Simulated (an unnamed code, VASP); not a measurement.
## One calculation of SiO2, two programs

File INCAR:

```
SYSTEM = SiO2
  PREC = Accurate
  ENCUT = 520
  EDIFF = 1E-7
  ISMEAR = 0
  SIGMA = 0.05
  LREAL = .False.
  LASPH = .True.
  NELM = 60
  ALGO = Normal
  ISIF = 2
  LWAVE = .False.
  LCHARG = .False.
  GGA = PE
  NBANDS = 25
```

File KPOINTS:

```
Automatic mesh
0
Gamma
  6 6 8
  0 0 0
```

File POSCAR:

```
SiO2
1.0
    4.2361165246      0.0000000000      0.0000000000
    0.0000000000      4.3843806030      0.0000000000
    0.0000000000      0.0000000000      2.6904781099
Si O
2 4
Direct
    0.5000000000      0.5000000000      0.5000000000
    0.0000000000      0.0000000000      0.0000000000
    0.6930152168      0.6930152168      0.0000000000
    0.1930152168      0.8069847832      0.5000000000
    0.3069847832      0.3069847832      0.0000000000
    0.8069847832      0.1930152168      0.5000000000
```

Input for the unnamed code:

```yaml
crystal:
  lattice:
    - [4.2361165246, 0.0, 0.0]
    - [0.0, 4.384380603, 0.0]
    - [0.0, 0.0, 2.6904781099]
  atoms:
    - { symbol: Si, position: [0.5, 0.5, 0.5] }
    - { symbol: Si, position: [0.0, 0.0, 0.0] }
    - { symbol: O, position: [0.6930152168, 0.6930152168, 0.0] }
    - { symbol: O, position: [0.1930152168, 0.8069847832, 0.5] }
    - { symbol: O, position: [0.3069847832, 0.3069847832, 0.0] }
    - { symbol: O, position: [0.8069847832, 0.1930152168, 0.5] }
basis:
  ecutwfc: 420
kpoints:
  mp_grid: { grid: [6, 6, 8] }
hamiltonian:
  xc: pbe
scf:
  occupations: { method: gaussian, width: 0.05 }
output:
  forces: true
  stress: true
  eigenvalues: true
```

Change from the starting cell: strain +0.0350 x Voigt [0, 1, 0, 0, 0, 0], atoms carried along.

Alike in both runs: task single point; functional PBE; k mesh 6 × 6 × 8; occupations gaussian, width 0.05 eV; no spin polarisation.

|  | VASP | unnamed code |
| --- | --- | --- |
| version | VASP 6.6.1 | unnamed code |
| potentials or method | VASP PAW PBE potentials, release 64 (Si, O) | scalar-relativistic, plane waves, PAW |
| plane-wave cutoff (eV) | 520 | 420 |
| valence electrons in the cell | 32 | 32 |

VASP gave:

| Item | Value |
| --- | --- |
| gap on the k mesh at the Fermi level (eV) | 4.49 |
| least direct gap on the mesh (eV) | 4.49 |
| pressure (GPa) | -8.6 |
| traceless stress, the component that is largest in VASP (GPa) | -7.24 |
| rms of the force components (eV/Å) | 0.183 |

Problem. Estimate the unnamed code's values.

Solution. gap on the k mesh at the Fermi level (eV): 4.51; least direct gap on the mesh (eV): 4.51; pressure (GPa): -8.7; traceless stress, the component that is largest in VASP (GPa): -7.02; rms of the force components (eV/Å): 0.192.

Atom by atom the forces differ by 0.010 eV/Å (rms over components). The functional is the same, so the differences come from potentials, cutoffs and numerics.

How long it took:

- unnamed code: 12 s of wall time on 1 thread of an AMD EPYC 7571, started by `dft run input.yaml --threads 1 --pin off --max-ram 2560MiB --backend cpu --events-out ev --progress --plain --runs-dir out`.

Each run was timed once on a host shared with other jobs, which can slow it. A time includes anything else that the run computed. The unnamed code was a development build. These times show the scale of the cost.
